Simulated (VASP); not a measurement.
V3I: relaxation of cell and atoms with PBE

V3I:

```xyz
4
Lattice="3.9419 0.0000 0.0000 0.0000 3.9419 0.0000 0.0000 0.0000 3.9419" Properties=species:S:1:pos:R:3 pbc="T T T"
V     0.0000    1.9710    1.9710
V     1.9710    0.0000    1.9710
V     1.9710    1.9710    0.0000
I     0.0000    0.0000    0.0000
```

* Program: VASP 6.6.1
* Task: relaxation of cell and atoms
* Functional: PBE
* Potentials or basis: VASP PAW PBE potentials, release 64 (V_sv, I)
* Cutoff: 600 eV
* k mesh: 12 × 12 × 12
* Occupations: gaussian, width 0.1 eV
* Spin: no spin polarisation
* Dipole correction: no
* Further INCAR settings: ALGO = Normal; EDIFF = 1e-07; IBRION = 2; EDIFFG = -0.01; NSW = 100; ISIF = 3

- Relaxed volume: 15.34 Å³/atom
- Relaxed cell: a = 3.944 Å, b = 3.944 Å, c = 3.944 Å, α = 90.00°, β = 90.00°, γ = 90.00°
- Space group after relaxing (to 0.1 Å): Pm-3m (No. 221)
- Energy gained by relaxing: 0.0 meV/atom
- Ionic steps: 3
- Pressure after relaxing: 0.0 GPa
- Band gap on the k mesh: zero (bands 23 and 24 overlap by 0.46 eV)

Final structure:
```yaml
crystal:
  lattice:
    - [3.94409, 0.00000, 0.00000]
    - [0.00000, 3.94409, 0.00000]
    - [0.00000, 0.00000, 3.94409]
  atoms:
    - { symbol: V, position: [0.00000, 0.50000, 0.50000] }
    - { symbol: V, position: [0.50000, 0.00000, 0.50000] }
    - { symbol: V, position: [0.50000, 0.50000, 0.00000] }
    - { symbol: I, position: [0.00000, 0.00000, 0.00000] }
```

Levels at points of the mesh, in eV from the Fermi level:
```
           k point  band 19  band 20  band 21  band 22  band 23  band 24  band 25  band 26  band 27
(0.00, 0.00, 0.00)    -3.65    -2.56    -2.56    -2.56     0.19     0.19     0.19     0.29     1.61
(0.50, 0.00, 0.00)    -1.87    -0.90    -0.90    -0.85    -0.77     0.11     0.27     0.27     0.57
(0.50, 0.50, 0.00)    -1.57    -1.57    -0.79    -0.79    -0.27     0.16     0.21     0.29     0.29
(0.50, 0.50, 0.50)    -3.48    -0.65    -0.65    -0.65    -0.16     0.24     0.24     0.24     0.29
```

Wall time 2.7 min on 1 thread of AMD EPYC 9R45 96-Core Processor (Zen 5), on a shared host, peak memory 0.26 GiB.

Caveat: spin-orbit coupling is left out, which moves the levels of the heavy elements; the run has no spin polarisation.
